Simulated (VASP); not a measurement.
Set up this calculation in VASP 6.6.1, as the native input.

```yaml
Task: single point
Functional: PBEsol
Potentials_or_basis: VASP PAW PBE potentials, release 64 (Cr_pv)
Cutoff: 520 eV
k_mesh: 17 × 17 × 9
Occupations: fermi-dirac, width 0.1 eV
Spin: no spin polarisation
Dipole_correction: no
Further_INCAR_settings: ALGO = Normal; EDIFF = 1e-06; NBANDS = 19
```

The structure of Cr lies in POSCAR:

```
Cr
1.0
   -1.6882762234      1.6882475114      1.1634495881
    1.6882475114     -1.6882762234      1.1634495881
    2.7739484750      2.7739484750     -1.1635021742
Cr
2
Direct
    0.9999940899      0.0000059101      0.0000000000
    0.7500059101      0.2499940899      0.5000000000
```

This cell differs from its parent crystal: volume scaled by 0.96.

One way to write it, as run:

INCAR

```
SYSTEM = Cr
  PREC = Accurate
  ENCUT = 520
  EDIFF = 1E-6
  ISMEAR = -1
  SIGMA = 0.1
  LREAL = .FALSE.
  LASPH = .TRUE.
  NELM = 100
  ALGO = Normal
  ISIF = 2
  LWAVE = .FALSE.
  LCHARG = .FALSE.
  GGA = PS
  NBANDS = 19
```

KPOINTS

```
Automatic mesh
0
G
  17 17 9
  0 0 0
```

Potentials or basis: VASP PAW PBE potentials, release 64 (Cr_pv).

Launch:

```bash
$ cat potpaw_PBE.64/Cr_pv/POTCAR > POTCAR
$ mpirun -np 1 vasp_std > vasp.out
```

Results of the run:

```json
{
 "Pressure": "11.4 GPa",
 "Band gap on the k mesh": "zero (band 12 reaches 12.19 eV, above the bottom of band 13 at 11.20 eV)"
}
```

Caveat: the PAW data sets were made with another functional, which shifts forces and pressure a little; the run has no spin polarisation.

Wall time 2.8 min on 1 thread of AMD EPYC 9R14 (Zen 4), with other jobs on the host, peak memory 0.29 GiB.
